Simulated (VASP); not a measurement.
Si, 2 atoms in the cell. The structure is tetragonal, space group I4_1/amd (No. 141). Conventional cell: a = 3.955 Å, b = 3.955 Å, c = 5.431 Å, α = 90.00°, β = 90.00°, γ = 90.00°. Within 3.2 Å of Si (site symmetry -4m2) lie 4 Si at 2.40 Å. 

```yaml
Program: VASP 6.6.1
Task: electric field gradients
Functional: PBE
Potentials_or_basis: VASP PAW PBE potentials, release 64 (Si)
Cutoff: 520 eV
k_mesh: 11 × 11 × 11
Occupations: fermi-dirac, width 0.08 eV
Spin: no spin polarisation
Dipole_correction: no
Further_INCAR_settings: ALGO = Normal; EDIFF = 1e-08; NBANDS = 11; ISYM = 0
```

Potentials or basis: VASP PAW PBE potentials, release 64 (Si).

The run is started by

```bash
$ cat potpaw_PBE.64/Si/POTCAR > POTCAR
$ mpirun -np 1 vasp_std > vasp.out
```

Hardware: 1 thread of Intel(R) Xeon(R) Platinum 8259CL CPU @ 2.50GHz (Skylake/Cascade Lake), with other jobs on the host.

Estimate the wall time of this run.

It took 6 min on 1 thread of Intel(R) Xeon(R) Platinum 8259CL CPU @ 2.50GHz (Skylake/Cascade Lake) (shared host), peak memory 0.35 GiB. Counts: scf iterations 14, k points 666.
